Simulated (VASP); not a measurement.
# Lu2CuPd2 (P4/mbm) in VASP: single point with r2SCAN

Aim: the single point of Lu2CuPd2 with r2SCAN.

Everything below comes from runs of VASP 6.6.1. Logs are shortened: lines on timing, memory, paths and dates and some standing lists are left out, and cuts for length are marked.

## 1. The cell of the first run

Symmetry: P4/mbm, No. 127, tetragonal system. The conventional cell has a = 7.229 Å, b = 7.229 Å, c = 3.345 Å, α = 90.00°, β = 90.00°, γ = 90.00°. Within 3.5 Å of Pd (site symmetry m2m) lie 3 Pd at 2.62 to 3.35 Å and 6 Lu at 2.67 to 2.74 Å and 2 Cu at 2.84 Å. Lu (site symmetry m2m) has 6 Pd at 2.67 to 2.74 Å and 4 Cu at 3.17 Å and 3 Lu at 3.35 to 3.44 Å within 3.5 Å. Within 3.7 Å of Cu (site symmetry 4/m) lie 4 Pd at 2.84 Å and 8 Lu at 3.17 Å and 2 Cu at 3.35 Å.

## 2. Single point, r2SCAN

POSCAR

```
Lu2CuPd2
1.0
    7.2293210000      0.0000000000      0.0000000000
    0.0000000000      7.2293210000      0.0000000000
    0.0000000000      0.0000000000      3.3453350000
Pd Lu Cu
4 4 2
Direct
    0.3717000000      0.8717000000      0.0000000000
    0.1283000000      0.3717000000      0.0000000000
    0.6283000000      0.1283000000      0.0000000000
    0.8717000000      0.6283000000      0.0000000000
    0.1684000000      0.6684000000      0.5000000000
    0.3316000000      0.1684000000      0.5000000000
    0.8316000000      0.3316000000      0.5000000000
    0.6684000000      0.8316000000      0.5000000000
    0.0000000000      0.0000000000      0.0000000000
    0.5000000000      0.5000000000      0.0000000000
```

INCAR.step1

```
SYSTEM = Lu2CuPd2
PREC = Accurate
ENCUT = 520
ISMEAR = -1
SIGMA = 0.0798
LREAL = .False.
LASPH = .True.
NELM = 60
NBANDS = 92
GGA = PE
ALGO = Normal
EDIFF = 1E-4
LWAVE = .True.
LCHARG = .False.
KPAR = 4
```

INCAR.step2

```
SYSTEM = Lu2CuPd2
PREC = Accurate
ENCUT = 520
EDIFF = 1E-6
ISMEAR = -1
SIGMA = 0.0798
LREAL = .False.
LASPH = .True.
NELM = 60
ALGO = Normal
ISIF = 2
LWAVE = .False.
LCHARG = .False.
METAGGA = R2SCAN
LMIXTAU = .True.
NBANDS = 92
ISTART = 1
KPAR = 4
```

KPOINTS

```
Automatic mesh
0
Gamma
  5 5 10
  0 0 0
```

Potentials or basis: VASP PAW PBE potentials, release 64 (Pd, Lu, Cu).

Launch:

```
cat potpaw_PBE.64/Pd/POTCAR potpaw_PBE.64/Lu/POTCAR potpaw_PBE.64/Cu/POTCAR > POTCAR
cp INCAR.step1 INCAR
mpirun -np 4 vasp_std > vasp.out
cp INCAR.step2 INCAR
mpirun -np 4 vasp_std > vasp.out
```

OUTCAR:

```text
SYSTEM = Lu2CuPd2
   PREC = Accurate
   ENCUT = 520
   EDIFF = 1E-6
   ISMEAR = -1
   LREAL = .False.
   LASPH = .True.
   NELM = 60
   ISIF = 2
   METAGGA = R2SCAN
   ISTART = 1

 ion  position               nearest neighbor table
   1  0.372  0.872  0.000-   3 2.62   5 2.67   5 2.67   8 2.74   6 2.74   6 2.74   8 2.74  10 2.84
                             9 2.84
   2  0.128  0.372  0.000-   4 2.62   6 2.67   6 2.67   7 2.74   5 2.74   5 2.74   7 2.74  10 2.84
                             9 2.84
   3  0.628  0.128  0.000-   1 2.62   7 2.67   7 2.67   8 2.74   6 2.74   6 2.74   8 2.74  10 2.84
                             9 2.84
   4  0.872  0.628  0.000-   2 2.62   8 2.67   8 2.67   5 2.74   5 2.74   7 2.74   7 2.74  10 2.84
                             9 2.84
   5  0.168  0.668  0.500-   1 2.67   1 2.67   4 2.74   2 2.74   2 2.74   4 2.74  10 3.17   9 3.17
                             9 3.17  10 3.17   7 3.44   8 3.80   6 3.80   6 3.80   8 3.80
   6  0.332  0.168  0.500-   2 2.67   2 2.67   3 2.74   1 2.74   1 2.74   3 2.74  10 3.17   9 3.17
                             9 3.17  10 3.17   8 3.44   5 3.80   7 3.80   5 3.80   7 3.80
   7  0.832  0.332  0.500-   3 2.67   3 2.67   4 2.74   2 2.74   2 2.74   4 2.74  10 3.17   9 3.17
                             9 3.17  10 3.17   5 3.44   8 3.80   6 3.80   8 3.80   6 3.80
   8  0.668  0.832  0.500-   4 2.67   4 2.67   1 2.74   1 2.74   3 2.74   3 2.74  10 3.17   9 3.17
                             9 3.17  10 3.17   6 3.44   7 3.80   5 3.80   7 3.80   5 3.80
   9  0.000  0.000  0.000-   1 2.84   2 2.84   3 2.84   4 2.84   5 3.17   6 3.17   7 3.17   8 3.17
                             5 3.17   6 3.17   7 3.17   8 3.17
  10  0.500  0.500  0.000-   1 2.84   2 2.84   3 2.84   4 2.84   5 3.17   6 3.17   7 3.17   8 3.17
                             5 3.17   6 3.17   7 3.17   8 3.17

  LATTYP: Found a simple tetragonal cell.
 ALAT       =     7.2293210000
 C/A-ratio  =     0.4627453948

  Lattice vectors:

 A1 = (   7.2293210000,   0.0000000000,   0.0000000000)
 A2 = (   0.0000000000,   7.2293210000,   0.0000000000)
 A3 = (   0.0000000000,   0.0000000000,   3.3453350000)

Analysis of symmetry for initial positions (statically):
=====================================================================
 Subroutine PRICEL returns:
 Original cell was already a primitive cell.

 Routine SETGRP: Setting up the symmetry group for a
 simple tetragonal supercell.

 Subroutine GETGRP returns: Found 16 space group operations
 (whereof  8 operations were pure point group operations)
 out of a pool of 16 trial point group operations.

The static configuration has the point symmetry C_4h.
 The point group associated with its full space group is D_4h.

Analysis of symmetry for dynamics (positions and initial velocities):
=====================================================================
 Subroutine PRICEL returns:
 Original cell was already a primitive cell.

 Routine SETGRP: Setting up the symmetry group for a
 simple tetragonal supercell.

 Subroutine GETGRP returns: Found 16 space group operations
 (whereof  8 operations were pure point group operations)
 out of a pool of 16 trial point group operations.

The dynamic configuration has the point symmetry C_4h.
 The point group associated with its full space group is D_4h.

 Subroutine INISYM returns: Found 16 space group operations
 (whereof  8 operations are pure point group operations),
 and found     1 'primitive' translations

----------------------------------------------------------------------------------------

                                     Primitive cell

  volume of cell :     174.8375

  direct lattice vectors                    reciprocal lattice vectors
     7.229321000  0.000000000  0.000000000     0.138325577  0.000000000  0.000000000
     0.000000000  7.229321000  0.000000000     0.000000000  0.138325577  0.000000000
     0.000000000  0.000000000  3.345335000     0.000000000  0.000000000  0.298923725

  length of vectors
     7.229321000  7.229321000  3.345335000     0.138325577  0.138325577  0.298923725

  position of ions in fractional coordinates (direct lattice)
     0.371700000  0.871700000  0.000000000
     0.128300000  0.371700000  0.000000000
     0.628300000  0.128300000  0.000000000
     0.871700000  0.628300000  0.000000000
     0.168400000  0.668400000  0.500000000
     0.331600000  0.168400000  0.500000000
     0.831600000  0.331600000  0.500000000
     0.668400000  0.831600000  0.500000000
     0.000000000  0.000000000  0.000000000
     0.500000000  0.500000000  0.000000000

  ion indices of the primitive-cell ions
   primitive index   ion index
                 1           1
                 2           2
                 3           3
                 4           4
                 5           5
                 6           6
                 7           7
                 8           8
                 9           9
                10          10

----------------------------------------------------------------------------------------

 KPOINTS: Automatic mesh

Automatic generation of k-mesh.
 Grid dimensions read from file:
 generate k-points for:    5    5   10

 Generating k-lattice:

  Cartesian coordinates                     Fractional coordinates (reciprocal lattice)
     0.027665115  0.000000000  0.000000000     0.200000000  0.000000000  0.000000000
     0.000000000  0.027665115  0.000000000     0.000000000  0.200000000  0.000000000
     0.000000000  0.000000000  0.029892373     0.000000000  0.000000000  0.100000000

  Length of vectors
     0.027665115  0.027665115  0.029892373

  Shift w.r.t. Gamma in fractional coordinates (k-lattice)
     0.000000000  0.000000000  0.000000000

 Subroutine IBZKPT returns following result:
 ===========================================

 Found     36 irreducible k-points:

 Following reciprocal coordinates:
            Coordinates               Weight
  0.000000  0.000000  0.000000      1.000000
  0.200000  0.000000  0.000000      4.000000
  0.400000  0.000000  0.000000      4.000000
  0.200000  0.200000  0.000000      4.000000
  0.400000  0.200000  0.000000      8.000000
  0.400000  0.400000  0.000000      4.000000
[... 16 lines left out ...]
  0.400000  0.200000  0.300000     16.000000
  0.400000  0.400000  0.300000      8.000000
 [... further k-points ...]
   k-points           NKPTS =     36   k-points in BZ     NKDIM =     36   number of bands    NBANDS=     92
   number of dos      NEDOS =    301   number of ions     NIONS =     10
   total plane-waves  NPLWV =  81648
   dimension x,y,z NGX =    54 NGY =   54 NGZ =   28
   dimension x,y,z NGXF=   108 NGYF=  108 NGZF=   56
   ions per type =               4   4   2
   NGX,Y,Z   is equivalent  to a cutoff of  12.42, 12.42, 13.91 a.u.
   NGXF,Y,Z  is equivalent  to a cutoff of  24.84, 24.84, 27.83 a.u.
 SYSTEM =  Lu2CuPd2
   PREC   = accura    normal or accurate (medium, high low for compatibility)
   ISTART =      1    job   : 0-new  1-cont  2-samecut
   ICHARG =      0    charge: 1-file 2-atom 10-const
   ISPIN  =      1    spin polarized calculation?
   LNONCOLLINEAR =      F non collinear calculations
   LSORBIT =      F    spin-orbit coupling
   LASPH  =      T    aspherical Exc in radial PAW
   ENCUT  =  520.0 eV  38.22 Ry    6.18 a.u.  13.44 13.44  6.22*2*pi/ulx,y,z
   NELM   =     60;   NELMIN=  2; NELMDL=  0     # of ELM steps
   EDIFF  = 0.1E-05   stopping-criterion for ELM
   LREAL  =      F    real-space projection
   EDIFFG = 0.1E-04   stopping-criterion for IOM
   NSW    =      0    number of steps for IOM
   IBRION =     -1    ionic relax: 0-MD 1-quasi-New 2-CG
   NFREE  =      0    steps in history (QN), initial steepest desc. (CG)
   ISIF   =      2    stress and relaxation
   ISYM   =      2    0-nonsym 1-usesym 2-fastsym
   POTIM  = 0.5000    time-step for ionic-motion
   TEBEG  =    0.0;   TEEND  =   0.0 temperature during run
   PSTRESS=    0.0 pullay stress
   NELECT =     162.0000    total number of electrons
   NUPDOWN=      -1.0000    fix difference up-down
   EMIN   =  10.00;   EMAX   =-10.00  energy-range for DOS
   EFERMI =   0.00;   METHOD = LEGACY
   ISMEAR =    -1;   SIGMA  =   0.08  broadening in eV -4-tet -1-fermi 0-gaus
   EFERMI_NEDOS =   21; number of points for ismear=-14 and -15
   IALGO  =     38    algorithm
   IMIX   =      4    mixing-type and parameters
     AMIX     =   0.40;   BMIX     =  1.00
     AMIX_MAG =   1.60;   BMIX_MAG =  1.00
  volume/ion in A,a.u.               =      17.48       117.99
  Fermi-wavevector in a.u.,A,eV,Ry     =   1.596008  3.016017 34.657308  2.547240
  Thomas-Fermi vector in A             =   2.693837
   LORBIT       =      0    0 simple, 1 ext, 2 COOP (PROOUT), +10 PAW based schemes
   METAGGA = R2SCAN    functional components
   LHFCALC =     F    Hartree Fock is set to
   AEXX    =    0.0000 exact exchange contribution
   IVDW    =     0    specifies the selected vdW correction
   LEPSILON=     F    determine dielectric tensor
   LRPA    =     F    only Hartree local field effects (RPA)
 non-spin polarized calculation
  energy-cutoff  :      520.00
  volume of cell :      174.84
 maximum number of plane-waves:      4740
 NGX is ok and might be reduce to    54

 number of electron     162.0000036 magnetization

 Free energy of the ion-electron system (eV)
  ---------------------------------------------------
  ext. energy  EPLUGINS =         0.00000000
  ---------------------------------------------------
  free energy    TOTEN  =      -271.10726021 eV

  energy without entropy =     -271.00038807  energy(sigma->0) =     -271.05382414

 E-fermi :   6.4248     XC(G=0): -13.3766

 val. band max:        6.3859568995   @ k =   0.2000   0.2000   0.0000
 cond. band min:       6.4256078465   @ k =   0.4000   0.2000   0.5000
 fundamental gap:      0.0396509469
 Fermi energy:         6.4248278403

 k-point     1 :       0.0000    0.0000    0.0000
  band No.  band energies     occupation
      1     -51.3032      2.00000
      2     -51.2957      2.00000
      3     -51.2933      2.00000
      4     -51.2933      2.00000
      5     -21.6101      2.00000
      6     -21.4683      2.00000
[... 2269 lines left out ...]
     91      10.0705      0.00000
     92      10.5252      0.00000

 [... further k-points ...]
[... 5 lines left out ...]
  --------------------------------------------------------------------------------------
  -------------------------------------------------------------------------------------
  Total       16.2646219     16.2646219     20.8431423      0.0000000      0.0000000      0.0000000
  in kB      149.0458617    149.0458617    191.0025401      0.0000000      0.0000000      0.0000000
  external PRESSURE =     163.0314212 kB  Pullay stress =       0.0000000 kB

 VOLUME and BASIS-vectors are now :
 -----------------------------------------------------------------------------
  energy-cutoff  :      520.00
  volume of cell :      174.84
      direct lattice vectors                 reciprocal lattice vectors
     7.229321000  0.000000000  0.000000000     0.138325577  0.000000000  0.000000000
     0.000000000  7.229321000  0.000000000     0.000000000  0.138325577  0.000000000
     0.000000000  0.000000000  3.345335000     0.000000000  0.000000000  0.298923725

 POSITION                                       TOTAL-FORCE (eV/Angst)
 -----------------------------------------------------------------------------------
      2.68714      6.30180      0.00000        -0.821671     -0.821671      0.000000
      0.92752      2.68714      0.00000         0.821671     -0.821671      0.000000
      4.54218      0.92752      0.00000         0.821671      0.821671     -0.000000
      6.30180      4.54218      0.00000        -0.821671      0.821671     -0.000000
      1.21742      4.83208      1.67267         0.602323      0.602323      0.000000
      2.39724      1.21742      1.67267        -0.602323      0.602323      0.000000
      6.01190      2.39724      1.67267        -0.602323     -0.602323      0.000000
      4.83208      6.01190      1.67267         0.602323     -0.602323     -0.000000
      0.00000      0.00000      0.00000         0.000000      0.000000      0.000000
      3.61466      3.61466      0.00000         0.000000      0.000000      0.000000
 -----------------------------------------------------------------------------------
    total drift:                                0.000000     -0.000000     -0.000000

  FREE ENERGIE OF THE ION-ELECTRON SYSTEM (eV)
  ---------------------------------------------------
  free  energy   TOTEN  =      -271.1072602092 eV

  energy  without entropy=     -271.0003880692  energy(sigma->0) =     -271.05382414
```

Wall time 7.3 min (4 MPI ranks of Intel Xeon 6975P-C (Granite Rapids), shared host); peak memory 0.64 GiB.

What came out:

| Item | Value |
| --- | --- |
| Free energy | -271.1073 eV |
| Pressure | 16.3 GPa |
| Largest force | 1.162 eV/Å |
| Band gap on the k mesh | zero (bands 81 and 82 overlap by 0.68 eV) |

Forces in eV/Å, atoms in the order of the input:
```
Pd  -0.822 -0.822  0.000
Pd   0.822 -0.822  0.000
Pd   0.822  0.822  0.000
Pd  -0.822  0.822  0.000
Lu   0.602  0.602  0.000
Lu  -0.602  0.602  0.000
Lu  -0.602 -0.602  0.000
Lu   0.602 -0.602  0.000
Cu   0.000  0.000  0.000
Cu   0.000  0.000  0.000
```

Caveat: the cell stands under pressure; the PAW data sets were made with another functional, which shifts forces and pressure a little; spin-orbit coupling is left out, which moves the levels of the heavy elements.

The gap in the log of VASP goes by the Fermi energy; the results here count the filled bands.